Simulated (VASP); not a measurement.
Set up this calculation in VASP 6.6.1, as the native input.

* Task: electric field gradients
* Functional: PBE
* Potentials or basis: VASP PAW PBE potentials, release 64 (Be)
* Cutoff: 520 eV
* k mesh: 13 × 13 × 13
* Occupations: fermi-dirac, width 0.08 eV
* Spin: no spin polarisation
* Dipole correction: no
* Further INCAR settings: ALGO = Normal; EDIFF = 1e-08; NBANDS = 9

The structure of Be lies in POSCAR:

```
Be
1.0
    0.0000000000      2.4153692854      2.4153692854
    2.4153692854      0.0000000000      2.4153692854
    2.4153692854      2.4153692854      0.0000000000
Be
2
Direct
    0.0000000000      0.0000000000      0.0000000000
    0.2500000000      0.2500000000      0.2500000000
```

This cell differs from its parent crystal: volume scaled by 0.96.

The input as run:

INCAR

```
PREC = Accurate
ENCUT = 520
EDIFF = 1E-8
ISMEAR = -1
SIGMA = 0.08
LREAL = False
LASPH = True
NELM = 100
ALGO = Normal
ISIF = 2
LWAVE = False
LCHARG = False
GGA = PE
LEFG = True
NBANDS = 9
```

KPOINTS

```
regular mesh
0
Gamma
  13 13 13
```

Potentials or basis: VASP PAW PBE potentials, release 64 (Be).

Run with:

```console
$ cat potpaw_PBE.64/Be/POTCAR > POTCAR
$ mpirun -np 1 vasp_std > vasp.out
```

Results of the run:

The pressure is 2.0 GPa. The band gap on the k mesh is zero (band 2 reaches 6.91 eV, above the bottom of band 3 at 0.58 eV).

Caveat: without QUAD_EFG the Cq values of the log hold for a quadrupole moment of 1 mb, not for the nuclei.

Run time: 38 s on 1 thread of AMD EPYC 7R13, on a shared host, peak memory 0.13 GiB.
